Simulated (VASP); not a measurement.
Wanted: the native input for a VASP 6.6.1 run.

- Task: single point
- Functional: r2SCAN
- Potentials or basis: VASP PAW PBE potentials, release 64 (Cs_sv, I)
- Cutoff: 550 eV
- k mesh: 4 × 4 × 4
- Occupations: gaussian, width 0.1 eV
- Spin: no spin polarisation
- Dipole correction: no
- Further INCAR settings: ALGO = Normal; EDIFF = 1e-06; NBANDS = 15

The system is CsI.

```
Cs I
1.0
     0.00000    3.90508    3.90508
     3.90508    0.00000    3.90508
     3.90508    3.90508    0.00000
Cs I
1 1
Direct
  0.00000 0.00000 0.00000
  0.50000 0.50000 0.50000
```

The input as run:

POSCAR

```
CsI
1.0
    0.0000000000      3.9050812520      3.9050812520
    3.9050812520      0.0000000000      3.9050812520
    3.9050812520      3.9050812520      0.0000000000
Cs I
1 1
Direct
    0.0000000000      0.0000000000      0.0000000000
    0.5000000000      0.5000000000      0.5000000000
```

INCAR.step1

```
PREC = Accurate
ENCUT = 550
ISMEAR = 0
SIGMA = 0.1
LREAL = False
LASPH = True
NELM = 120
NBANDS = 15
GGA = PE
ALGO = Normal
EDIFF = 1E-5
LWAVE = True
LCHARG = False
GGA_COMPAT = False
```

INCAR.step2

```
PREC = Accurate
ENCUT = 550
EDIFF = 1E-6
ISMEAR = 0
SIGMA = 0.1
LREAL = False
LASPH = True
NELM = 120
ALGO = Normal
ISIF = 2
LWAVE = False
LCHARG = False
METAGGA = R2SCAN
LMIXTAU = True
NBANDS = 15
ISTART = 1
GGA_COMPAT = False
```

KPOINTS

```
Automatic mesh
0
Gamma
  4 4 4
```

Potentials or basis: VASP PAW PBE potentials, release 64 (Cs_sv, I).

Launch:

```bash
$ cat potpaw_PBE.64/Cs_sv/POTCAR potpaw_PBE.64/I/POTCAR > POTCAR
$ cp INCAR.step1 INCAR
$ mpirun -np 1 vasp_std > vasp.out
$ cp INCAR.step2 INCAR
$ mpirun -np 1 vasp_std > vasp.out
```

Results of the run:

```yaml
Pressure: -0.1 GPa
Band_gap_on_the_k_mesh: 4.44 eV
```

Caveat: the PAW data sets were made with another functional, which shifts forces and pressure a little; spin-orbit coupling is left out, which moves the levels of the heavy elements.

It took 110 s on 1 thread of Intel Xeon 8259CL (shared host), peak memory 0.28 GiB.
